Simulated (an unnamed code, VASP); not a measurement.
# AlGaN2 in VASP and in the unnamed code

Contents of POSCAR:

```
AlGaN2
1.0
    3.1385264203      0.0000000000      0.0000000000
    0.0000000000      3.1385264203      0.0000000000
    0.0000000000      0.0000000000      4.6876981322
Al Ga N
1 1 2
Direct
    0.5000000000      0.5000000000      0.5000000000
    0.0000000000      0.0000000000      0.0000000000
    0.5000000000      0.0000000000      0.7396338529
    0.0000000000      0.5000000000      0.2603661471
```

The input INCAR.step1:

```
SYSTEM = AlGaN2
ALGO = Normal
EDIFF = 1E-4
ENCUT = 520
GGA = PE
ISMEAR = 0
LASPH = .True.
LCHARG = .False.
LREAL = .False.
LWAVE = .True.
NELM = 60
PREC = Accurate
SIGMA = 0.02
```

INCAR.step2

```
SYSTEM = AlGaN2
ALGO = Normal
EDIFF = 1E-7
EDIFFG = -0.008
ENCUT = 520
IBRION = 2
ISIF = 2
ISMEAR = 0
ISTART = 1
LASPH = .True.
LCHARG = .False.
LMIXTAU = .True.
LREAL = .False.
LWAVE = .False.
METAGGA = R2SCAN
NELM = 60
NSW = 60
PREC = Accurate
SIGMA = 0.02
```

The input KPOINTS:

```
k-points
0
Gamma
  8 8 6
  0 0 0
```

Input for the unnamed code:

```yaml
crystal:
  lattice:
    - [3.1385264203, 0.0, 0.0]
    - [0.0, 3.1385264203, 0.0]
    - [0.0, 0.0, 4.6876981322]
  atoms:
    - { symbol: Al, position: [0.5, 0.5, 0.5] }
    - { symbol: Ga, position: [0.0, 0.0, 0.0] }
    - { symbol: "N", position: [0.5, 0.0, 0.7396338529] }
    - { symbol: "N", position: [0.0, 0.5, 0.2603661471] }
basis:
  ecutwfc: 500
kpoints:
  mp_grid: { grid: [8, 8, 6] }
hamiltonian:
  xc: r2scan
scf:
  occupations: { method: gaussian, width: 0.02 }
output:
  forces: true
  stress: true
  eigenvalues: true
relax:
  adjacent_minimum: "off"
  f_tol: 0.008
  max_steps: 40
```

Change from the starting cell: strain along c alone, the other axes held, atoms relaxed: +6.0 %.

Alike in both runs: task relaxation of the atoms; functional r2SCAN; k mesh 8 × 8 × 6; occupations gaussian, width 0.02 eV; no spin polarisation.

```csv
,VASP,unnamed code
version,VASP 6.6.1,unnamed code
potentials or method,"VASP PAW PBE potentials, release 64 (Al, Ga_d, N)","scalar-relativistic, plane waves, PAW"
plane-wave cutoff (eV),520,500
valence electrons in the cell,26,26
```

```tsv
	VASP	unnamed code	unnamed code less VASP
gap on the k mesh at the Fermi level, each at its own relaxed structure (eV)	2.83	2.82	-0.006
```

VASP's potentials were made for PBE, not for r2SCAN. The unnamed code's warnings: stress scf threshold loose.

Cost of the runs:

- unnamed code: 32 s of wall time on 1 thread of an Intel Xeon Platinum 8375C (Ice Lake), started by `dft run input.yaml --threads 1 --pin off --max-ram 2560MiB --backend cpu --events-out ev --progress --plain --runs-dir out`.

Each run was timed once on a shared host, so it is rough. The unnamed code's time covers its whole relaxation, of 3 steps. The unnamed code was a development build.
